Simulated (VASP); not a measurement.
A run of VASP 6.6.1 is set up as follows.

File INCAR:

```
PREC = Accurate
ENCUT = 400
EDIFF = 1E-6
ISMEAR = 0
SIGMA = 0.04
LREAL = F
LASPH = T
NELM = 120
ALGO = Normal
ISIF = 2
LWAVE = F
LCHARG = T
LDIPOL = T
IDIPOL = 3
DIPOL = 0.5 0.5 0.363
GGA = PS
IVDW = 12
LELF = T
LVHAR = T
LVACPOTAV = T
NBANDS = 20
GGA_COMPAT = F
NELMDL = -8
```

KPOINTS

```
regular mesh
0
Gamma
  12 12 1
```

POSCAR

```
MoS2
1.0
    3.1734744724      0.0000000000      0.0000000000
   -1.5867372362      2.7483095113      0.0000000000
    0.0000000000      0.0000000000     25.9000000000
S Mo
2 1
Direct
    0.6666666667      0.3333333333      0.3038547497
    0.6666666667      0.3333333333      0.4228729361
    0.3333333333      0.6666666667      0.3634798310
```

Potentials or basis: VASP PAW PBE potentials, release 64 (S, Mo_sv).

Launch:

```console
$ cat potpaw_PBE.64/S/POTCAR potpaw_PBE.64/Mo_sv/POTCAR > POTCAR
$ mpirun -np 1 vasp_std > vasp.out
```

What does it give for the dispersion energy per atom?

-0.242 eV.

Estimate the largest force.

0.114 eV/Å.

What does it give for the band gap on the k mesh?

1.59 eV (least direct gap 1.68 eV).

Forces in eV/Å, atoms in the order of the input:
```
S    0.000  0.000 -0.020
S    0.000  0.000  0.114
Mo   0.000  0.000 -0.094
```

Caveat: the PAW data sets were made with another functional, which shifts forces and pressure a little.

Time and hardware: the PBEsol+D3(BJ) single point behind this (3 atoms in its input) needed 2.1 min of wall time on one MPI rank of Intel Xeon 8481C. The host was shared with other jobs, which can slow a run.
